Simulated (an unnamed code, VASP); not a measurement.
## Two plane-wave programs on BaO

```
CELL_PARAMETERS angstrom
0.00000 2.60400 2.60400
2.60400 0.00000 2.60400
2.60400 2.60400 0.00000
ATOMIC_POSITIONS crystal
Ba 0.00000 0.00000 0.00000
O 0.50000 0.50000 0.50000
```

Alike in both runs: task single point; functional PBE; k mesh 6 × 6 × 6; occupations gaussian, width 0.1 eV; no spin polarisation.

```csv
,VASP,unnamed code
version,VASP 6.6.1,unnamed code
potentials or method,"VASP PAW PBE potentials, release 64 (Ba_sv, O_h)","scalar-relativistic, plane waves, PAW"
plane-wave cutoff (eV),1340,420
valence electrons in the cell,16,16
```

VASP gave:

```
gap on the k mesh at the Fermi level (eV) : 1.13
least direct gap on the mesh (eV)         : 1.13
pressure (GPa)                            : 26.0
```

Which values does the unnamed code return?

gap on the k mesh at the Fermi level (eV): 1.22; least direct gap on the mesh (eV): 1.22; pressure (GPa): 22.4.

Neither program's run includes spin-orbit coupling.

Cost of the runs:

|  | VASP | unnamed code |
| --- | --- | --- |
| wall time | not given | 2.1 s |
| run on | 1 core | 1 thread |
| processor | AMD EPYC 7R13 (Zen 3) | Intel Xeon at 2.5 GHz (Skylake/Cascade Lake) |
| launch command | `mpirun -np 1 vasp_std > vasp.out` | `dft run input.yaml --threads 1 --pin off --max-ram 2560MiB --backend cpu --events-out ev --progress --plain --runs-dir out` |

Each time is that of a single run on a shared host, so it is rough. A time includes anything else that the run computed. The unnamed code was a development build.
